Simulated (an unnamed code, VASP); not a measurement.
BaZrO3 in VASP and in the unnamed code

The input POSCAR:

```
BaZrO3
1.0
    4.1212478159      0.0000000000      0.0000000000
    0.0000000000      4.1212478159      0.0000000000
    0.0000000000      0.0000000000      4.1212478159
Ba Zr O
1 1 3
Direct
    0.0000000000      0.0000000000      0.0000000000
    0.5000000000      0.5000000000      0.5000000000
    0.5000000000      0.5000000000      0.0000000000
    0.5000000000      0.0000000000      0.5000000000
    0.0000000000      0.5000000000      0.5000000000
```

Contents of INCAR.step1:

```
PREC = Accurate
ENCUT = 520
ISMEAR = 0
SIGMA = 0.01
LREAL = F
LASPH = T
NELM = 80
NBANDS = 28
GGA = PE
ALGO = Normal
EDIFF = 1E-4
LWAVE = T
LCHARG = F
```

The input INCAR.step2:

```
PREC = Accurate
ENCUT = 520
EDIFF = 1E-6
ISMEAR = 0
SIGMA = 0.01
LREAL = F
LASPH = T
NELM = 80
ALGO = Normal
ISIF = 2
LWAVE = F
LCHARG = T
METAGGA = R2SCAN
LMIXTAU = T
LELF = T
LVHAR = T
NBANDS = 28
ISTART = 1
```

The input KPOINTS:

```
regular mesh
0
Gamma
  6 6 6
```

Input for the unnamed code:

```yaml
crystal:
  lattice:
    - [4.1212478159, 0.0, 0.0]
    - [0.0, 4.1212478159, 0.0]
    - [0.0, 0.0, 4.1212478159]
  atoms:
    - { symbol: Ba, position: [0.0, 0.0, 0.0] }
    - { symbol: Zr, position: [0.5, 0.5, 0.5] }
    - { symbol: O, position: [0.5, 0.5, 0.0] }
    - { symbol: O, position: [0.5, 0.0, 0.5] }
    - { symbol: O, position: [0.0, 0.5, 0.5] }
kpoints:
  mp_grid: { grid: [6, 6, 6] }
  band_path:
    path: [[0.0, 0.0, 0.0], [0.0, 0.5, 0.0], [0.5, 0.5, 0.0], [0.5, 0.5, 0.5]]
    npoints: 1
hamiltonian:
  xc: r2scan
scf:
  occupations: { method: fixed }
  n_extra_bands: 5
output:
  forces: true
  stress: true
  eigenvalues: true
  write_density: true
  write_potential: true
  elf: true
  volumetric_format: npy
```

Change from the starting cell: hydrostatic strain -2.0%.

Alike in both runs: task single point; functional r2SCAN; k mesh 6 × 6 × 6; no spin polarisation.

|  | VASP | unnamed code |
| --- | --- | --- |
| version | VASP 6.6.1 | unnamed code |
| potentials or method | VASP PAW PBE potentials, release 64 (Ba_sv, Zr_sv, O) | plane waves, PAW |
| plane-wave cutoff (eV) | 520 | 500 |
| occupations | gaussian, width 0.01 eV | fixed |
| valence electrons in the cell | 40 | 40 |

The unnamed code gave:

| Item | Value |
| --- | --- |
| gap on the k mesh at the Fermi level (eV) | 3.89 |
| pressure (GPa) | 11.3 |

Problem. Estimate VASP's values.

Solution. gap on the k mesh at the Fermi level (eV): 3.82; pressure (GPa): 12.6.

VASP's potentials were made for PBE, not for r2SCAN.

Neither program's run includes spin-orbit coupling.

Cost of the runs:

- unnamed code: 2.7 s of wall time on 2 threads of an AMD EPYC 7R13 (Zen 3), started by `dft run input.yaml --threads 2 --pin off --max-ram 20275MiB --backend cpu --events-out ev --progress --plain --runs-dir out`.

Each run was timed once on a shared host, so it is rough. A run may also have computed things that aren't shown. The unnamed code was a development build.
